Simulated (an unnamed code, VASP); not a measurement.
Two plane-wave programs on Pd

```xyz
2
Lattice="0.0000 2.7478 2.7478 2.7478 0.0000 2.7478 2.7478 2.7478 0.0000" Properties=species:S:1:pos:R:3 pbc="T T T"
Pd    0.6869    0.6869    0.6869
Pd    4.8086    4.8086    4.8086
```

Alike in both runs: task single point; functional r2SCAN; k mesh 11 × 11 × 11; occupations fermi-dirac, width 0.05 eV; collinear spin.

|  | VASP | unnamed code |
| --- | --- | --- |
| version | VASP 6.6.1 | unnamed code |
| potentials or method | VASP PAW PBE potentials, release 64 (Pd) | plane waves (500 eV) with PAW, scalar-relativistic |
| plane-wave cutoff (eV) | 520 | 500 |
| valence electrons in the cell | 20 | 36 |

The unnamed code gave:

| Property | Result |
| --- | --- |
| pressure (GPa) | 14.0 |
| net moment per atom (μB) | 0.56 |
| size of the moment on the site where the two differ most (μB) | 0.54 |

Q: Estimate VASP's values.

A: Pressure (GPa): 13.8; net moment per atom (μB): 0.56; size of the moment on the site where the two differ most (μB): 0.55.

VASP's potentials were made for PBE, not for r2SCAN. Site moments also hang on the region over which each program counts them. VASP's potentials hold 20 valence electrons a cell and the unnamed code's 36, so a difference there can come from the potentials and not from the codes. The unnamed code's warnings: stability check not made.

Cost of the runs:

- unnamed code: 29 s of wall time on 1 thread of an Intel Xeon Platinum 8259CL (Skylake/Cascade Lake), started by `dft run input.yaml --threads 1 --pin off --max-ram 3584MiB --backend cpu --events-out ev --progress --plain --runs-dir out`.

Each time is that of a single run on a host shared with other jobs, which can slow it. A run may also have computed things that aren't shown. The unnamed code was a development build. These times show the scale of the cost.
